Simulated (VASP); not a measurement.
# Tc12Au in VASP: single point with PBE+D3(BJ)

Aim: the single point of Tc12Au with PBE+D3(BJ).

Everything below comes from runs of VASP 6.6.1. Logs are shortened: lines on timing, memory, paths and dates and some standing lists are left out, and cuts for length are marked.

## Step 1: The cell of the first run

The cell holds a slab with vacuum, 13 atoms: a = 5.480 Å, b = 5.480 Å, c = 15.395 Å, α = 90.00°, β = 90.00°, γ = 60.00°.

## Step 2: Single point, PBE+D3(BJ)

Input file INCAR:

```
PREC = Accurate
ENCUT = 520
EDIFF = 1E-6
ISMEAR = -1
SIGMA = 0.05
LREAL = F
LASPH = T
NELM = 60
ALGO = Normal
ISIF = 2
LWAVE = F
LCHARG = T
GGA = PE
IVDW = 12
LELF = T
LVHAR = T
NBANDS = 96
```

Input file KPOINTS:

```
Automatic mesh
0
Gamma
  4 4 1
```

Input file POSCAR:

```
Tc12Au
1.0
    5.4800000000      0.0000000000      0.0000000000
    2.7400000000      4.7458190000      0.0000000000
    0.0000000000      0.0000000000     15.3949600000
Tc Au
12 1
Direct
    0.0000000000      0.0000000000      0.0649563234
    0.5000000000      0.0000000000      0.0649563234
   -0.0000000527      0.5000001054      0.0649563234
    0.4999999473      0.5000001054      0.0649563234
   -0.1627307059      0.3256942585      0.1984137666
    0.3336941358      0.3327807066      0.2023543419
   -0.1673075797      0.8321341374      0.2025913026
    0.3354455875      0.8321672192      0.2025750635
    0.0058967665     -0.0111220002      0.3412010814
    0.4936930888      0.0133492238      0.3395799015
   -0.0131273717      0.5021704368      0.3389538524
    0.5113718144      0.5020749843      0.3389741188
    0.2431595216      0.5143386210      0.4838473111
```

Potentials or basis: VASP PAW PBE potentials, release 64 (Tc_pv, Au).

Run with:

```bash
$ cat potpaw_PBE.64/Tc_pv/POTCAR potpaw_PBE.64/Au/POTCAR > POTCAR
$ mpirun -np 1 vasp_std > vasp.out
```

OUTCAR:

```text
PREC = Accurate
   ENCUT = 520
   EDIFF = 1E-6
   ISMEAR = -1
   LREAL = F
   LASPH = T
   NELM = 60
   ISIF = 2
   GGA = PE
   IVDW = 12
 IVDW          = 12

 ion  position               nearest neighbor table
   1  0.000  0.000  0.065-   5 2.57   7 2.65   8 2.65   4 2.74   3 2.74   2 2.74   2 2.74   3 2.74
                             4 2.74
   2  0.500  0.000  0.065-   6 2.64   8 2.64   7 2.64   3 2.74   4 2.74   1 2.74   1 2.74   4 2.74
                             3 2.74
   3  1.000  0.500  0.065-   5 2.60   7 2.64   6 2.64   2 2.74   1 2.74   4 2.74   4 2.74   1 2.74
                             2 2.74
   4  0.500  0.500  0.065-   5 2.60   8 2.64   6 2.64   1 2.74   2 2.74   3 2.74   3 2.74   2 2.74
                             1 2.74
   5  0.837  0.326  0.198-   1 2.57   3 2.60   4 2.60  12 2.66  11 2.66   9 2.72   7 2.72   8 2.72
                             6 2.74   6 2.74   8 2.76   7 2.76
   6  0.334  0.333  0.202-  10 2.60   2 2.64   4 2.64   3 2.64  11 2.67  12 2.67   8 2.74   7 2.74
                             5 2.74   7 2.74   5 2.74   8 2.74
   7  0.833  0.832  0.203-  11 2.62   3 2.64   2 2.64   9 2.65   1 2.65  10 2.65   5 2.72   8 2.72
                             6 2.74   6 2.74   8 2.76   5 2.76
   8  0.335  0.832  0.203-  12 2.62   4 2.64   2 2.64   9 2.65   1 2.65  10 2.65   5 2.72   7 2.72
                             6 2.74   6 2.74   7 2.76   5 2.76
   9  0.006  0.989  0.341-   8 2.65   7 2.65   5 2.72  12 2.72  11 2.72  10 2.74  10 2.74  11 2.76
                            12 2.76  13 3.15
  10  0.494  0.013  0.340-   6 2.60   7 2.65   8 2.65  12 2.73  11 2.73   9 2.74   9 2.74  11 2.75
                            12 2.75  13 3.25
  11  0.987  0.502  0.339-  12 2.61   7 2.62  13 2.65   5 2.66   6 2.67   9 2.72  10 2.73  10 2.75
                             9 2.76  12 2.87
  12  0.511  0.502  0.339-  11 2.61   8 2.62  13 2.65   5 2.66   6 2.67   9 2.72  10 2.73  10 2.75
                             9 2.76  11 2.87
  13  0.243  0.514  0.484-  12 2.65  11 2.65   9 3.15  10 3.25

  LATTYP: Found a hexagonal cell.
 ALAT       =     5.4799998158
 C/A-ratio  =     2.8092993645

  Lattice vectors:

 A1 = (  -2.7400000000,  -4.7458190000,   0.0000000000)
 A2 = (   5.4800000000,   0.0000000000,   0.0000000000)
 A3 = (   0.0000000000,   0.0000000000,  15.3949600000)

Analysis of symmetry for initial positions (statically):
=====================================================================
 Subroutine PRICEL returns:
 Original cell was already a primitive cell.

 Routine SETGRP: Setting up the symmetry group for a
 hexagonal supercell.

 Subroutine GETGRP returns: Found  1 space group operations
 (whereof  1 operations were pure point group operations)
 out of a pool of 24 trial point group operations.

The static configuration has the point symmetry C_1 .

Analysis of symmetry for dynamics (positions and initial velocities):
=====================================================================
 Subroutine PRICEL returns:
 Original cell was already a primitive cell.

 Routine SETGRP: Setting up the symmetry group for a
 hexagonal supercell.

 Subroutine GETGRP returns: Found  1 space group operations
 (whereof  1 operations were pure point group operations)
 out of a pool of 24 trial point group operations.

The dynamic configuration has the point symmetry C_1 .

 Subroutine INISYM returns: Found  1 space group operations
 (whereof  1 operations are pure point group operations),
 and found     1 'primitive' translations

----------------------------------------------------------------------------------------

                                     Primitive cell

  volume of cell :     400.3781

  direct lattice vectors                    reciprocal lattice vectors
     5.480000000  0.000000000  0.000000000     0.182481752 -0.105355893  0.000000000
     2.740000000  4.745819000  0.000000000     0.000000000  0.210711787  0.000000000
     0.000000000  0.000000000 15.394960000     0.000000000  0.000000000  0.064956323

  length of vectors
     5.480000000  5.479999816 15.394960000     0.210711779  0.210711787  0.064956323

  position of ions in fractional coordinates (direct lattice)
     0.000000000  0.000000000  0.064956323
     0.500000000  0.000000000  0.064956323
     0.999999947  0.500000105  0.064956323
     0.499999947  0.500000105  0.064956323
     0.837269294  0.325694259  0.198413767
     0.333694136  0.332780707  0.202354342
     0.832692420  0.832134137  0.202591303
     0.335445587  0.832167219  0.202575063
     0.005896767  0.988878000  0.341201081
     0.493693089  0.013349224  0.339579902
     0.986872628  0.502170437  0.338953852
     0.511371814  0.502074984  0.338974119
     0.243159522  0.514338621  0.483847311

  ion indices of the primitive-cell ions
   primitive index   ion index
                 1           1
                 2           2
                 3           3
                 4           4
                 5           5
                 6           6
                 7           7
                 8           8
                 9           9
                10          10
                11          11
                12          12
                13          13

----------------------------------------------------------------------------------------

 KPOINTS: Automatic mesh

Automatic generation of k-mesh.
 Grid dimensions read from file:
 generate k-points for:    4    4    1

 Generating k-lattice:

  Cartesian coordinates                     Fractional coordinates (reciprocal lattice)
     0.045620438 -0.026338973  0.000000000     0.250000000  0.000000000  0.000000000
     0.000000000  0.052677947  0.000000000     0.000000000  0.250000000  0.000000000
     0.000000000  0.000000000  0.064956323     0.000000000  0.000000000  1.000000000

  Length of vectors
     0.052677945  0.052677947  0.064956323

  Shift w.r.t. Gamma in fractional coordinates (k-lattice)
     0.000000000  0.000000000  0.000000000

 Subroutine IBZKPT returns following result:
 ===========================================

 Found     10 irreducible k-points:

 Following reciprocal coordinates:
            Coordinates               Weight
  0.000000  0.000000  0.000000      1.000000
  0.250000  0.000000  0.000000      2.000000
  0.250000  0.250000  0.000000      2.000000
  0.000000  0.250000  0.000000      2.000000
  0.500000  0.000000  0.000000      1.000000
  0.500000  0.500000  0.000000      1.000000
  0.000000  0.500000  0.000000      1.000000
  0.500000  0.250000  0.000000      2.000000
  0.250000  0.500000  0.000000      2.000000
 -0.250000  0.250000  0.000000      2.000000
   k-points           NKPTS =     10   k-points in BZ     NKDIM =     10   number of bands    NBANDS=     96
   number of dos      NEDOS =    301   number of ions     NIONS =     13
   total plane-waves  NPLWV = 211680
   dimension x,y,z NGX =    42 NGY =   42 NGZ =  120
   dimension x,y,z NGXF=    84 NGYF=   84 NGZF=  240
   ions per type =              12   1
   NGX,Y,Z   is equivalent  to a cutoff of  12.74, 12.74, 12.96 a.u.
   NGXF,Y,Z  is equivalent  to a cutoff of  25.48, 25.48, 25.92 a.u.
 SYSTEM =  unknown system
   PREC   = accura    normal or accurate (medium, high low for compatibility)
   ISTART =      0    job   : 0-new  1-cont  2-samecut
   ICHARG =      2    charge: 1-file 2-atom 10-const
   ISPIN  =      1    spin polarized calculation?
   LNONCOLLINEAR =      F non collinear calculations
   LSORBIT =      F    spin-orbit coupling
   LASPH  =      T    aspherical Exc in radial PAW
   ENCUT  =  520.0 eV  38.22 Ry    6.18 a.u.  10.19 10.19 28.62*2*pi/ulx,y,z
   NELM   =     60;   NELMIN=  2; NELMDL= -5     # of ELM steps
   EDIFF  = 0.1E-05   stopping-criterion for ELM
   LREAL  =      F    real-space projection
   EDIFFG = 0.1E-04   stopping-criterion for IOM
   NSW    =      0    number of steps for IOM
   IBRION =     -1    ionic relax: 0-MD 1-quasi-New 2-CG
   NFREE  =      0    steps in history (QN), initial steepest desc. (CG)
   ISIF   =      2    stress and relaxation
   ISYM   =      2    0-nonsym 1-usesym 2-fastsym
   POTIM  = 0.5000    time-step for ionic-motion
   TEBEG  =    0.0;   TEEND  =   0.0 temperature during run
   PSTRESS=    0.0 pullay stress
   NELECT =     167.0000    total number of electrons
   NUPDOWN=      -1.0000    fix difference up-down
   EMIN   =  10.00;   EMAX   =-10.00  energy-range for DOS
   EFERMI =   0.00;   METHOD = LEGACY
   ISMEAR =    -1;   SIGMA  =   0.05  broadening in eV -4-tet -1-fermi 0-gaus
   EFERMI_NEDOS =   21; number of points for ismear=-14 and -15
   IALGO  =     38    algorithm
   IMIX   =      4    mixing-type and parameters
     AMIX     =   0.40;   BMIX     =  1.00
     AMIX_MAG =   1.60;   BMIX_MAG =  1.00
  volume/ion in A,a.u.               =      30.80       207.84
  Fermi-wavevector in a.u.,A,eV,Ry     =   1.223180  2.311474 20.356605  1.496168
  Thomas-Fermi vector in A             =   2.358300
   LORBIT       =      0    0 simple, 1 ext, 2 COOP (PROOUT), +10 PAW based schemes
   GGA     = PE    functional components
   LHFCALC =     F    Hartree Fock is set to
   AEXX    =    0.0000 exact exchange contribution
   IVDW    =    12    specifies the selected vdW correction
   LEPSILON=     F    determine dielectric tensor
   LRPA    =     F    only Hartree local field effects (RPA)
 non-spin polarized calculation
  energy-cutoff  :      520.00
  volume of cell :      400.38
 maximum number of plane-waves:     10804
 NGX is ok and might be reduce to    42

 number of electron     167.0000022 magnetization

 Free energy of the ion-electron system (eV)
  ---------------------------------------------------
  ext. energy  EPLUGINS =         0.00000000
  ---------------------------------------------------
  free energy    TOTEN  =      -119.43554275 eV

  energy without entropy =     -119.31310379  energy(sigma->0) =     -119.37432327

 E-fermi :   3.5920     XC(G=0):  -7.7807

 val. band max:        3.5721025582   @ k =   0.5000   0.2500   0.0000
 cond. band min:       3.6526053778   @ k =   0.5000   0.0000   0.0000
 fundamental gap:      0.0805028196
 Fermi energy:         3.5920418946

 k-point     1 :       0.0000    0.0000    0.0000
  band No.  band energies     occupation
      1     -35.9689      2.00000
      2     -35.9367      2.00000
      3     -35.9185      2.00000
      4     -35.9124      2.00000
      5     -35.8925      2.00000
      6     -35.8776      2.00000
[... 87 lines left out ...]
     94       6.0167      0.00000
     95       6.0378      0.00000

 k-point     2 :       0.2500    0.0000    0.0000
  band No.  band energies     occupation
      1     -35.9159      2.00000
      2     -35.8650      2.00000
      3     -35.8501      2.00000
      4     -35.8325      2.00000
      5     -35.8200      2.00000
      6     -35.8000      2.00000
[... 773 lines left out ...]
     94       5.1488      0.00000
     95       5.2291      0.00000

 k-point    10 :      -0.2500    0.2500    0.0000
  band No.  band energies     occupation
      1     -35.8375      2.00000
      2     -35.7917      2.00000
      3     -35.7627      2.00000
      4     -35.7465      2.00000
      5     -35.7403      2.00000
      6     -35.6615      2.00000
[... 87 lines left out ...]
     94       5.1490      0.00000
     95       5.2285      0.00000
 [bands above 95 left out]

------------------------ aborting loop because EDIFF is reached ----------------------------------------

 Edisp (eV)   -5.65099

 E8    (eV) :    -2.7194

  FORCE on cell =-STRESS in cart. coord.  units (eV):
  Direction    XX          YY          ZZ          XY          YZ          ZX
  --------------------------------------------------------------------------------------
  -------------------------------------------------------------------------------------
  Total     -12.15472   -12.50286    -1.12535    -0.00129    -0.01068    -0.05055
  in kB     -48.63906   -50.03219    -4.50326    -0.00516    -0.04274    -0.20230
  external pressure =      -34.39 kB  Pullay stress =        0.00 kB

 VOLUME and BASIS-vectors are now :
 -----------------------------------------------------------------------------
  energy-cutoff  :      520.00
  volume of cell :      400.38
      direct lattice vectors                 reciprocal lattice vectors
     5.480000000  0.000000000  0.000000000     0.182481752 -0.105355893  0.000000000
     2.740000000  4.745819000  0.000000000     0.000000000  0.210711787  0.000000000
     0.000000000  0.000000000 15.394960000     0.000000000  0.000000000  0.064956323

 POSITION                                       TOTAL-FORCE (eV/Angst)
 -----------------------------------------------------------------------------------
      0.00000      0.00000      1.00000         0.002838     -0.095397     -0.028306
      2.74000      0.00000      1.00000         0.002906      0.073104      0.110440
      6.85000      2.37291      1.00000         0.050457      0.010828      0.032431
      4.11000      2.37291      1.00000        -0.045672      0.010787      0.032221
      5.48064      1.54569      3.05457        -0.001266      0.004038     -0.006707
      2.74046      1.57932      3.11524         0.002413     -0.003732     -0.005898
      6.84320      3.94916      3.11888        -0.001145      0.003667     -0.005031
      4.11838      3.94932      3.11863         0.000069      0.001153     -0.000835
      2.74184      4.69304      5.25278        -0.001529     -0.006743     -0.030181
      2.74201      0.06335      5.22782        -0.006487      0.002396     -0.029838
      6.78401      2.38321      5.21818        -0.006251     -0.002815     -0.024422
      4.17800      2.38276      5.21849         0.006206      0.004214     -0.030626
      2.74180      2.44096      7.44881        -0.002541     -0.001500     -0.013250
 -----------------------------------------------------------------------------------
    total drift:                                0.000015     -0.000058      0.000268

  FREE ENERGIE OF THE ION-ELECTRON SYSTEM (eV)
  ---------------------------------------------------
  free  energy   TOTEN  =      -125.0865332849 eV

  energy  without entropy=     -124.9640943235  energy(sigma->0) =     -125.02531380
```

Run time: 30 min. Hardware: 1 thread of Intel Xeon 8481C, shared host; peak memory 0.61 GiB.

Results:

| Property | Result |
| --- | --- |
| Free energy | -125.0865 eV |
| Largest force | 0.132 eV/Å |
| Band gap on the k mesh | zero (an odd number of electrons rules out a gap without spin polarisation) |
| Dispersion energy per atom | -0.435 eV |

Forces in eV/Å, atoms in the order of the input:
```
Tc   0.003 -0.095 -0.028
Tc   0.003  0.073  0.110
Tc   0.050  0.011  0.032
Tc  -0.046  0.011  0.032
Tc  -0.001  0.004 -0.007
Tc   0.002 -0.004 -0.006
Tc  -0.001  0.004 -0.005
Tc   0.000  0.001 -0.001
Tc  -0.002 -0.007 -0.030
Tc  -0.006  0.002 -0.030
Tc  -0.006 -0.003 -0.024
Tc   0.006  0.004 -0.031
Au  -0.003 -0.002 -0.013
```

Caveat: there is no dipole correction, which matters where the two faces differ; spin-orbit coupling is left out, which moves the levels of the heavy elements.

The gap in the log of VASP goes by the Fermi energy; the results here count the filled bands.